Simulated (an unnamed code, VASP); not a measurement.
# One calculation of YPt4, two programs

The input INCAR:

```
SYSTEM = YPt4
PREC     = Accurate       ! precision mode
ENCUT    = 600            ! plane-wave cutoff, eV
EDIFF    = 1E-7           ! SCF threshold, eV
ISMEAR   = 0              ! smearing method
SIGMA    = 0.1            ! smearing width, eV
LREAL    = .FALSE.        ! projectors in reciprocal space
LASPH    = .TRUE.         ! aspherical terms in the spheres
NELM     = 60             ! most SCF steps
ALGO     = Fast           ! electronic algorithm
ISIF     = 3              ! what is computed and relaxed
LWAVE    = .FALSE.        ! write WAVECAR
LCHARG   = .FALSE.        ! write CHGCAR
GGA      = PE             ! functional
IBRION   = 2              ! ionic algorithm
NSW      = 100            ! ionic steps
EDIFFG   = -0.01          ! ionic threshold
```

Contents of KPOINTS:

```
Automatic mesh
0
G
  12 12 4
  0 0 0
```

The input POSCAR:

```
YPt4
1.0
    2.8970880332      0.0000000000      0.0000000000
   -1.4485440166      2.5089518337      0.0000000000
    0.0000000000      0.0000000000     11.9073452042
Y Pt
1 4
Direct
    0.0000000000      0.0000000000      0.5000000000
    0.3333333333      0.6666666667      0.7039251004
    0.6666666667      0.3333333333      0.9034602216
    0.3333333333      0.6666666667      0.0965397784
    0.6666666667      0.3333333333      0.2960748996
```

Input for the unnamed code:

```yaml
crystal:
  lattice:
    - [2.8970880332, 0.0, 0.0]
    - [-1.4485440166, 2.5089518337, 0.0]
    - [0.0, 0.0, 11.9073452042]
  atoms:
    - { symbol: "Y", position: [0.0, 0.0, 0.5] }
    - { symbol: Pt, position: [0.3333333333, 0.6666666667, 0.7039251004] }
    - { symbol: Pt, position: [0.6666666667, 0.3333333333, 0.9034602216] }
    - { symbol: Pt, position: [0.3333333333, 0.6666666667, 0.0965397784] }
    - { symbol: Pt, position: [0.6666666667, 0.3333333333, 0.2960748996] }
basis:
  ecutwfc: 420
kpoints:
  mp_grid: { grid: [12, 12, 4] }
hamiltonian:
  xc: pbe
scf:
  occupations: { method: gaussian, width: 0.1 }
output:
  forces: true
  stress: true
  eigenvalues: true
relax:
  adjacent_minimum: "off"
  f_tol: 0.01
  max_steps: 80
  cell: { stress_tol: 0.05 }
```

Alike in both runs: task relaxation of cell and atoms; functional PBE; k mesh 12 × 12 × 4; occupations gaussian, width 0.1 eV; no spin polarisation.

```csv
,VASP,unnamed code
version,VASP 6.6.1,unnamed code
potentials or method,"VASP PAW PBE potentials, release 64 (Y_sv, Pt)","scalar-relativistic, plane waves, PAW"
plane-wave cutoff (eV),600,420
valence electrons in the cell,51,83
```

|  | VASP | unnamed code | unnamed code less VASP |
| --- | --- | --- | --- |
| gap on the k mesh at the Fermi level, each at its own relaxed structure (eV) | none | none | - |
| relaxed volume (Å³/atom) | 17.29 | 17.31 | +0.019 |
| relaxed length of the cell vector where the two differ most in proportion (Å) | 11.831 | 11.845 | +0.0144 |

A gap of «none» marks a metal or a gap that the smearing closes. VASP's potentials hold 51 valence electrons a cell and the unnamed code's 83, so a difference there can come from the potentials and not from the codes.

Spin-orbit coupling is off throughout.

How long it took:

- unnamed code: 85 s of wall time on 1 thread of an Arm Neoverse V2, started by `dft run input.yaml --threads 1 --pin off --max-ram 2560MiB --backend cpu --events-out ev --progress --plain --runs-dir out`.

Each run was timed once on a host shared with other jobs, which can slow it. The unnamed code's time covers its whole relaxation, of 6 steps. The unnamed code was a development build. These times show the scale of the cost.
